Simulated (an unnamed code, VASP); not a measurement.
LiSe4: VASP beside the unnamed code

Contents of INCAR:

```
SYSTEM = LiSe4
PREC = Accurate ; ENCUT = 520
EDIFF = 1E-6 ; ISMEAR = 0
SIGMA = 0.1 ; LREAL = .False.
LASPH = .True. ; NELM = 60
ALGO = Normal ; ISIF = 2
LWAVE = .False. ; LCHARG = .False.
GGA = PE ; NBANDS = 22
```

File KPOINTS:

```
Automatic mesh
0
Gamma
  4 4 6
  0 0 0
```

The input POSCAR:

```
LiSe4
1.0
    5.7903621600     -2.4560747700      0.0000000000
    5.7903621600      2.4560747700      0.0000000000
    0.0000000000      0.0000000000      3.7121495300
Li Se
1 4
Direct
    0.6896499400      0.3103500600      0.5000000000
    0.0899999900      0.2107001100      0.2500000000
    0.4100000100      0.8907000900      0.7500000000
    0.1092999100      0.5899999900      0.2500000000
    0.7892998900      0.9100000100      0.7500000000
```

Input for the unnamed code:

```yaml
crystal:
  lattice:
    - [5.79036216, -2.45607477, 0.0]
    - [5.79036216, 2.45607477, 0.0]
    - [0.0, 0.0, 3.71214953]
  atoms:
    - { symbol: Li, position: [0.68964994, 0.31035006, 0.5] }
    - { symbol: Se, position: [0.08999999, 0.21070011, 0.25] }
    - { symbol: Se, position: [0.41000001, 0.89070009, 0.75] }
    - { symbol: Se, position: [0.10929991, 0.58999999, 0.25] }
    - { symbol: Se, position: [0.78929989, 0.91000001, 0.75] }
basis:
  ecutwfc: 420
kpoints:
  mp_grid: { grid: [4, 4, 6] }
hamiltonian:
  xc: pbe
scf:
  occupations: { method: gaussian, width: 0.1 }
  lower_state_search: "off"
output:
  forces: true
  stress: true
  eigenvalues: true
```

Alike in both runs: task single point; functional PBE; k mesh 4 × 4 × 6; occupations gaussian, width 0.1 eV; no spin polarisation.

|  | VASP | unnamed code |
| --- | --- | --- |
| version | VASP 6.6.1 | unnamed code |
| potentials or method | VASP PAW PBE potentials, release 64 (Li_sv, Se) | scalar-relativistic, plane waves, PAW |
| plane-wave cutoff (eV) | 520 | 420 |
| valence electrons in the cell | 27 | 67 |

```csv
,VASP,unnamed code,unnamed code less VASP
gap on the k mesh at the Fermi level (eV),none,none,-
rms of the force components (eV/Å),0.975,0.966,-0.0092
```

Atom by atom the forces differ by 0.010 eV/Å (rms over components). A gap of «none» marks a metal or a gap that the smearing closes. VASP's potentials hold 27 valence electrons a cell and the unnamed code's 67, so a difference there can come from the potentials and not from the codes.

Noted on VASP's run: the cutoff is under 1.25 times that of the potentials, so the pressure is a little rough.

How long it took:

- unnamed code: 14 s of wall time on 1 thread of an Arm Neoverse V1, started by `dft run input.yaml --threads 1 --pin off --max-ram 2560MiB --backend cpu --events-out ev --progress --plain --runs-dir out`.

Each run was timed once on a shared host, so it is rough. A run may also have computed things that aren't shown. The unnamed code was a development build. These times show the scale of the cost.
